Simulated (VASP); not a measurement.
Here is a VASP 6.6.1 calculation.

The input INCAR:

```
SYSTEM = Mo
ALGO = Normal
EDIFF = 1E-6
ENCUT = 500
GGA = PS
GGA_COMPAT = .False.
ISIF = 2
ISMEAR = 0
LASPH = .True.
LCHARG = .True.
LELF = .True.
LREAL = .False.
LVHAR = .True.
LWAVE = .False.
NBANDS = 13
NELM = 120
PREC = Accurate
SIGMA = 0.1
```

KPOINTS

```
k-points
0
Gamma
  18 18 18
  0 0 0
```

POSCAR

```
Mo
1.0
   -1.5647222824      1.5647222824      1.5647222824
    1.5647222824     -1.5647222824      1.5647222824
    1.5647222824      1.5647222824     -1.5647222824
Mo
1
Direct
    0.0000000000      0.0000000000      0.0000000000
```

Potentials or basis: VASP PAW PBE potentials, release 64 (Mo_sv).

Run with:

```bash
$ cat potpaw_PBE.64/Mo_sv/POTCAR > POTCAR
$ mpirun -np 1 vasp_std > vasp.out
```

Estimate the band gap on the k mesh.

zero (bands 7 and 8 overlap by 5.53 eV).

Predict the pressure.

0.5 GPa.

Caveat: the PAW data sets were made with another functional, which shifts forces and pressure a little.

The PBEsol single point behind this took 31 s of wall time on one MPI rank of Intel Xeon 8481C. The host was shared with other jobs.
